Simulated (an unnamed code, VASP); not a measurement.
## SnSe in VASP and in the unnamed code

POSCAR

```
SnSe
1.0
    0.0000000000      3.0094532672      3.0094532672
    3.0094532672      0.0000000000      3.0094532672
    3.0094532672      3.0094532672      0.0000000000
Sn Se
1 1
Direct
    0.0000000000      0.0000000000      0.0000000000
    0.5000000000      0.5000000000      0.5000000000
```

Contents of INCAR.step1:

```
  PREC = Accurate
  ENCUT = 520
  ISMEAR = -1
  SIGMA = 0.1
  LREAL = False
  LASPH = True
  NELM = 100
  NBANDS = 17
  GGA = PE
  ALGO = Normal
  EDIFF = 1E-4
  LWAVE = True
  LCHARG = False
```

File INCAR.step2:

```
  PREC = Accurate
  ENCUT = 520
  EDIFF = 1E-6
  ISMEAR = -1
  SIGMA = 0.1
  LREAL = False
  LASPH = True
  NELM = 100
  ALGO = Normal
  ISIF = 2
  LWAVE = False
  LCHARG = False
  METAGGA = R2SCAN
  LMIXTAU = True
  NBANDS = 17
  ISTART = 1
```

The input KPOINTS:

```
regular mesh
0
Gamma
  12 12 12
```

Input for the unnamed code:

```yaml
crystal:
  lattice:
    - [0.0, 3.0094532672, 3.0094532672]
    - [3.0094532672, 0.0, 3.0094532672]
    - [3.0094532672, 3.0094532672, 0.0]
  atoms:
    - { symbol: Sn, position: [0.0, 0.0, 0.0] }
    - { symbol: Se, position: [0.5, 0.5, 0.5] }
kpoints:
  mp_grid: { grid: [12, 12, 12] }
  band_path:
    path:
      - [0.0, 0.0, 0.0]
      - [0.5, 0.0, 0.5]
      - [0.625, 0.25, 0.625]
      - [0.375, 0.375, 0.75]
      - [0.0, 0.0, 0.0]
      - [0.5, 0.5, 0.5]
      - [0.5, 0.25, 0.75]
      - [0.5, 0.0, 0.5]
    npoints: 8
scf:
  occupations: { method: fermi_dirac, width: 0.1 }
hamiltonian:
  xc: r2scan
  pseudopotentials: { kind: paw }
output:
  forces: true
  stress: true
  eigenvalues: true
  populations: true
  dos: { projected: true, de: 0.2, e_range: [-14, 8] }
  write_density: true
  write_potential: true
  elf: true
  volumetric_format: npy
```

Change from the starting cell: volume scaled by 1, PAW files.

Alike in both runs: task single point; functional r2SCAN; k mesh 12 × 12 × 12; occupations fermi-dirac, width 0.1 eV; no spin polarisation.

|  | VASP | unnamed code |
| --- | --- | --- |
| version | VASP 6.6.1 | unnamed code |
| potentials or method | VASP PAW PBE potentials, release 64 (Sn_d, Se) | PAW with the unnamed code's default frozen-core files, scalar-relativistic |
| plane-wave cutoff (eV) | 520 | 500 |
| valence electrons in the cell | 20 | 30 |

|  | VASP | unnamed code | unnamed code less VASP |
| --- | --- | --- | --- |
| pressure (GPa) | 0.0 | 0.0 | 0.00 |

VASP's potentials were made for PBE, not for r2SCAN. The functional is the same, so the differences come from potentials, cutoffs and numerics. VASP's potentials hold 20 valence electrons a cell and the unnamed code's 30, so a difference there can come from the potentials and not from the codes.

Time and hardware:

- unnamed code: 8.2 s of wall time on 1 thread of an Intel Xeon 6975P-C (Granite Rapids), started by `dft run input.yaml --threads 1 --pin off --max-ram 2048MiB --backend cpu --events-out ev --progress --plain --runs-dir out`.

Each run was timed once on a host shared with other jobs, which can slow it. A run may also have computed things that aren't shown. The unnamed code was a development build. These times show the scale of the cost.
